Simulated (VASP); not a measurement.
# TiWSe2S2 (an interface model) in VASP: single point with PBEsol+D3(BJ)

Aim: the single point of TiWSe2S2 (an interface model) with PBEsol+D3(BJ).

Everything below comes from runs of VASP 6.6.1. Logs are shortened: lines on timing, memory, paths and dates and some standing lists are left out, and cuts for length are marked.

## 1. The cell of the first run

The cell holds layers of an interface, 6 atoms: a = 3.320 Å, b = 3.320 Å, c = 24.420 Å, α = 90.00°, β = 90.00°, γ = 120.00°.

## 2. Single point, PBEsol+D3(BJ)

Input file INCAR:

```
SYSTEM = TiWSe2S2
PREC     = Accurate       ! precision mode
ENCUT    = 400            ! plane-wave cutoff, eV
EDIFF    = 1E-6           ! SCF threshold, eV
ISMEAR   = 0              ! smearing method
SIGMA    = 0.04           ! smearing width, eV
LREAL    = .False.        ! projectors in reciprocal space
LASPH    = .True.         ! aspherical terms in the spheres
NELM     = 120            ! most SCF steps
ALGO     = Normal         ! electronic algorithm
ISIF     = 2              ! what is computed and relaxed
LWAVE    = .False.        ! write WAVECAR
LCHARG   = .False.        ! write CHGCAR
LDIPOL   = .True.       
IDIPOL   = 3            
DIPOL    = 0.5 0.5 0.505
GGA      = PS             ! functional
IVDW     = 12             ! dispersion correction
NBANDS   = 34             ! bands
GGA_COMPAT= .False.      
NELMDL   = -8
```

Input file KPOINTS:

```
regular mesh
0
Gamma
  12 12 1
  0 0 0
```

Input file POSCAR:

```
TiWSe2S2
1.0
    3.3202860075      0.0000000000      0.0000000000
   -1.6601430038      2.8754520303      0.0000000000
    0.0000000000      0.0000000000     24.4200000000
Se W S Ti
2 1 2 1
Direct
    0.6666666667      0.3333333333      0.3210921963
    0.6666666667      0.3333333333      0.4558916107
    0.3333333333      0.6666666667      0.3887193568
    0.0000000000      0.0000000000      0.5630648185
    0.6666666667      0.3333333333      0.6803284717
    0.3333333333      0.6666666667      0.6216160767
```

Potentials or basis: VASP PAW PBE potentials, release 64 (Se, W_sv, S, Ti_sv).

Run with:

```sh
cat potpaw_PBE.64/Se/POTCAR potpaw_PBE.64/W_sv/POTCAR potpaw_PBE.64/S/POTCAR potpaw_PBE.64/Ti_sv/POTCAR > POTCAR
mpirun -np 1 vasp_std > vasp.out
```

OUTCAR:

```text
SYSTEM = TiWSe2S2
   PREC = Accurate
   ENCUT = 400
   EDIFF = 1E-6
   ISMEAR = 0
   LREAL = .False.
   LASPH = .True.
   NELM = 120
   ISIF = 2
   GGA = PS
   IVDW = 12
   NELMDL = -8
 IVDW          = 12

 ion  position               nearest neighbor table
   1  0.667  0.333  0.321-   3 2.53   3 2.53   3 2.53
   2  0.667  0.333  0.456-   3 2.52   3 2.52   3 2.52
   3  0.333  0.667  0.389-   2 2.52   2 2.52   2 2.52   1 2.53   1 2.53   1 2.53
   4  0.000  0.000  0.563-   6 2.39   6 2.39   6 2.39
   5  0.667  0.333  0.680-   6 2.39   6 2.39   6 2.39
   6  0.333  0.667  0.622-   4 2.39   4 2.39   4 2.39   5 2.39   5 2.39   5 2.39

  LATTYP: Found a hexagonal cell.
 ALAT       =     3.3202860075
 C/A-ratio  =     7.3547880950

  Lattice vectors:

 A1 = (   3.3202860075,   0.0000000000,   0.0000000000)
 A2 = (  -1.6601430038,   2.8754520303,   0.0000000000)
 A3 = (   0.0000000000,   0.0000000000,  24.4200000000)

Analysis of symmetry for initial positions (statically):
=====================================================================
 Subroutine PRICEL returns:
 Original cell was already a primitive cell.

 Routine SETGRP: Setting up the symmetry group for a
 hexagonal supercell.

 Subroutine GETGRP returns: Found  6 space group operations
 (whereof  6 operations were pure point group operations)
 out of a pool of 24 trial point group operations.

The static configuration has the point symmetry C_3v.

Analysis of symmetry for dynamics (positions and initial velocities):
=====================================================================
 Subroutine PRICEL returns:
 Original cell was already a primitive cell.

 Routine SETGRP: Setting up the symmetry group for a
 hexagonal supercell.

 Subroutine GETGRP returns: Found  6 space group operations
 (whereof  6 operations were pure point group operations)
 out of a pool of 24 trial point group operations.

The dynamic configuration has the point symmetry C_3v.

 Subroutine INISYM returns: Found  6 space group operations
 (whereof  6 operations are pure point group operations),
 and found     1 'primitive' translations

----------------------------------------------------------------------------------------

                                     Primitive cell

  volume of cell :     233.1456

  direct lattice vectors                    reciprocal lattice vectors
     3.320286008  0.000000000  0.000000000     0.301178874  0.173885704  0.000000000
    -1.660143004  2.875452030  0.000000000     0.000000000  0.347771408  0.000000000
     0.000000000  0.000000000 24.420000000     0.000000000  0.000000000  0.040950041

  length of vectors
     3.320286008  3.320286008 24.420000000     0.347771408  0.347771408  0.040950041

  position of ions in fractional coordinates (direct lattice)
     0.666666667  0.333333333  0.321092196
     0.666666667  0.333333333  0.455891611
     0.333333333  0.666666667  0.388719357
     0.000000000  0.000000000  0.563064819
     0.666666667  0.333333333  0.680328472
     0.333333333  0.666666667  0.621616077

  ion indices of the primitive-cell ions
   primitive index   ion index
                 1           1
                 2           2
                 3           3
                 4           4
                 5           5
                 6           6

----------------------------------------------------------------------------------------

 KPOINTS: regular mesh

Automatic generation of k-mesh.
 Grid dimensions read from file:
 generate k-points for:   12   12    1

 Generating k-lattice:

  Cartesian coordinates                     Fractional coordinates (reciprocal lattice)
     0.025098239  0.014490475  0.000000000     0.083333333  0.000000000  0.000000000
     0.000000000  0.028980951  0.000000000     0.000000000  0.083333333  0.000000000
     0.000000000  0.000000000  0.040950041     0.000000000  0.000000000  1.000000000

  Length of vectors
     0.028980951  0.028980951  0.040950041

  Shift w.r.t. Gamma in fractional coordinates (k-lattice)
     0.000000000  0.000000000  0.000000000

 Subroutine IBZKPT returns following result:
 ===========================================

 Found     19 irreducible k-points:

 Following reciprocal coordinates:
            Coordinates               Weight
  0.000000  0.000000  0.000000      1.000000
  0.083333  0.000000  0.000000      6.000000
  0.166667  0.000000  0.000000      6.000000
  0.250000  0.000000  0.000000      6.000000
  0.333333  0.000000  0.000000      6.000000
  0.416667  0.000000  0.000000      6.000000
[... 11 lines left out ...]
  0.333333  0.250000  0.000000     12.000000
  0.333333  0.333333  0.000000      2.000000
   k-points           NKPTS =     19   k-points in BZ     NKDIM =     19   number of bands    NBANDS=     34
   number of dos      NEDOS =    301   number of ions     NIONS =      6
   total plane-waves  NPLWV =  92160
   dimension x,y,z NGX =    24 NGY =   24 NGZ =  160
   dimension x,y,z NGXF=    48 NGYF=   48 NGZF=  320
   ions per type =               2   1   2   1
   NGX,Y,Z   is equivalent  to a cutoff of  12.02, 12.02, 10.89 a.u.
   NGXF,Y,Z  is equivalent  to a cutoff of  24.03, 24.03, 21.78 a.u.
 SYSTEM =  TiWSe2S2
   PREC   = accura    normal or accurate (medium, high low for compatibility)
   ISTART =      0    job   : 0-new  1-cont  2-samecut
   ICHARG =      2    charge: 1-file 2-atom 10-const
   ISPIN  =      1    spin polarized calculation?
   LNONCOLLINEAR =      F non collinear calculations
   LSORBIT =      F    spin-orbit coupling
   LASPH  =      T    aspherical Exc in radial PAW
   ENCUT  =  400.0 eV  29.40 Ry    5.42 a.u.   5.41  5.41 39.82*2*pi/ulx,y,z
   NELM   =    120;   NELMIN=  2; NELMDL= -8     # of ELM steps
   EDIFF  = 0.1E-05   stopping-criterion for ELM
   LREAL  =      F    real-space projection
   EDIFFG = 0.1E-04   stopping-criterion for IOM
   NSW    =      0    number of steps for IOM
   IBRION =     -1    ionic relax: 0-MD 1-quasi-New 2-CG
   NFREE  =      0    steps in history (QN), initial steepest desc. (CG)
   ISIF   =      2    stress and relaxation
   ISYM   =      2    0-nonsym 1-usesym 2-fastsym
   POTIM  = 0.5000    time-step for ionic-motion
   TEBEG  =    0.0;   TEEND  =   0.0 temperature during run
   PSTRESS=    0.0 pullay stress
   NELECT =      50.0000    total number of electrons
   NUPDOWN=      -1.0000    fix difference up-down
   EMIN   =  10.00;   EMAX   =-10.00  energy-range for DOS
   EFERMI =   0.00;   METHOD = LEGACY
   ISMEAR =     0;   SIGMA  =   0.04  broadening in eV -4-tet -1-fermi 0-gaus
   EFERMI_NEDOS =   21; number of points for ismear=-14 and -15
   IALGO  =     38    algorithm
   IMIX   =      4    mixing-type and parameters
     AMIX     =   0.40;   BMIX     =  1.00
     AMIX_MAG =   1.60;   BMIX_MAG =  1.00
  volume/ion in A,a.u.               =      38.86       262.22
  Fermi-wavevector in a.u.,A,eV,Ry     =   0.979917  1.851774 13.064809  0.960236
  Thomas-Fermi vector in A             =   2.110807
   LORBIT       =      0    0 simple, 1 ext, 2 COOP (PROOUT), +10 PAW based schemes
   GGA     = PS    functional components
   LHFCALC =     F    Hartree Fock is set to
   AEXX    =    0.0000 exact exchange contribution
   IVDW    =    12    specifies the selected vdW correction
   LEPSILON=     F    determine dielectric tensor
   LRPA    =     F    only Hartree local field effects (RPA)
 non-spin polarized calculation
 Gauss-broadening in eV      SIGMA  =   0.04
  energy-cutoff  :      400.00
  volume of cell :      233.15
 maximum number of plane-waves:      4305
 NGX is ok and might be reduce to    24
   NGX = 11   NGY = 11   NGZ = 79

 dipolmoment           0.000000      0.000000     -0.027606 electrons x Angstroem

 number of electron      49.9999994 magnetization

 dipolmoment           0.000000      0.000000      0.034943 electrons x Angstroem

 Free energy of the ion-electron system (eV)
  ---------------------------------------------------
  ext. energy  EPLUGINS =         0.00000000
  ---------------------------------------------------
  free energy    TOTEN  =       -44.29654104 eV

  energy without entropy =      -44.29491329  energy(sigma->0) =      -44.29572717

 E-fermi :   0.1984     XC(G=0):  -5.6678

 val. band max:        0.1723553569   @ k =   0.0833   0.0000   0.0000
 cond. band min:       0.2183477046   @ k =   0.4167   0.0000   0.0000
 fundamental gap:      0.0459923477
 Fermi energy:         0.1984112030

 k-point     1 :       0.0000    0.0000    0.0000
  band No.  band energies     occupation
      1     -73.9077      2.00000
      2     -57.0110      2.00000
      3     -38.1493      2.00000
      4     -38.0398      2.00000
      5     -38.0398      2.00000
      6     -33.3722      2.00000
[... 26 lines left out ...]
     33       4.0451      0.00000
     34       4.0451      0.00000

 k-point     2 :       0.0833    0.0000    0.0000
  band No.  band energies     occupation
      1     -73.9071      2.00000
      2     -57.0098      2.00000
      3     -38.1465      2.00000
      4     -38.0544      2.00000
      5     -38.0432      2.00000
      6     -33.3697      2.00000
[... 26 lines left out ...]
     33       3.7316      0.00000
     34       3.9866      0.00000

 k-point     3 :       0.1667    0.0000    0.0000
  band No.  band energies     occupation
      1     -73.9055      2.00000
      2     -57.0064      2.00000
      3     -38.1388      2.00000
      4     -38.0941      2.00000
      5     -38.0525      2.00000
      6     -33.3632      2.00000
[... 26 lines left out ...]
     33       3.5278      0.00000
     34       3.9256      0.00000
[... 519 lines left out ...]
 k-point    18 :       0.3333    0.2500    0.0000
  band No.  band energies     occupation
      1     -73.8978      2.00000
      2     -56.9910      2.00000
      3     -38.2173      2.00000
      4     -38.1521      2.00000
      5     -38.1034      2.00000
      6     -33.4538      2.00000
[... 26 lines left out ...]
     33       4.0957      0.00000
     34       4.9175      0.00000

 k-point    19 :       0.3333    0.3333    0.0000
  band No.  band energies     occupation
      1     -73.8975      2.00000
      2     -56.9904      2.00000
      3     -38.2014      2.00000
      4     -38.1769      2.00000
      5     -38.1020      2.00000
      6     -33.4319      2.00000
[... 26 lines left out ...]
     33       3.9933      0.00000
     34       5.1324      0.00000

------------------------ aborting loop because EDIFF is reached ----------------------------------------

 vacuum level on the upper side and lower side of the slab       (xc-potential included)        -0.031        -0.676

 Edisp (eV)   -1.97630

 E8    (eV) :    -1.3174

  FORCE on cell =-STRESS in cart. coord.  units (eV):
  Direction    XX          YY          ZZ          XY          YZ          ZX
  --------------------------------------------------------------------------------------
  -------------------------------------------------------------------------------------
  Total      -2.08202    -2.08202     0.13517     0.00000     0.00000    -0.00000
  in kB     -14.30767   -14.30767     0.92892     0.00000     0.00000    -0.00000
  external pressure =       -9.23 kB  Pullay stress =        0.00 kB

 VOLUME and BASIS-vectors are now :
 -----------------------------------------------------------------------------
  energy-cutoff  :      400.00
  volume of cell :      233.15
      direct lattice vectors                 reciprocal lattice vectors
     3.320286008  0.000000000  0.000000000     0.301178874  0.173885704  0.000000000
    -1.660143004  2.875452030  0.000000000     0.000000000  0.347771408  0.000000000
     0.000000000  0.000000000 24.420000000     0.000000000  0.000000000  0.040950041

 POSITION                                       TOTAL-FORCE (eV/Angst)
 -----------------------------------------------------------------------------------
      1.66014      0.95848      7.84107         0.000000     -0.000000     -0.063744
      1.66014      0.95848     11.13287         0.000000     -0.000000      0.058101
     -0.00000      1.91697      9.49253        -0.000000      0.000000      0.002228
      0.00000      0.00000     13.75004         0.000000     -0.000000     -0.021479
      1.66014      0.95848     16.61362        -0.000000      0.000000      0.024696
     -0.00000      1.91697     15.17986        -0.000000     -0.000000      0.000198
 -----------------------------------------------------------------------------------
    total drift:                                0.000001     -0.000000      0.000178

  FREE ENERGIE OF THE ION-ELECTRON SYSTEM (eV)
  ---------------------------------------------------
  free  energy   TOTEN  =       -46.2728370856 eV

  energy  without entropy=      -46.2712093353  energy(sigma->0) =      -46.27202321

 vacuum level on the upper side and lower side of the slab         5.609         4.947
```

It took 3.5 min on 1 thread of Intel Xeon (Emerald Rapids), shared host; peak memory 0.36 GiB.

Results:

```yaml
Free_energy: -46.2728 eV
Largest_force: 0.064 eV/Å
Band_gap_on_the_k_mesh: zero (bands 25 and 26 overlap by 0.17 eV)
Dispersion_energy_per_atom: -0.329 eV
```

Forces in eV/Å, atoms in the order of the input:
```
Se   0.000  0.000 -0.064
Se   0.000  0.000  0.058
W    0.000  0.000  0.002
S    0.000  0.000 -0.021
S    0.000  0.000  0.025
Ti   0.000  0.000  0.000
```

Caveat: the PAW data sets were made with another functional, which shifts forces and pressure a little; spin-orbit coupling is left out, which moves the levels of the heavy elements.

The gap in the log of VASP goes by the Fermi energy; the results here count the filled bands.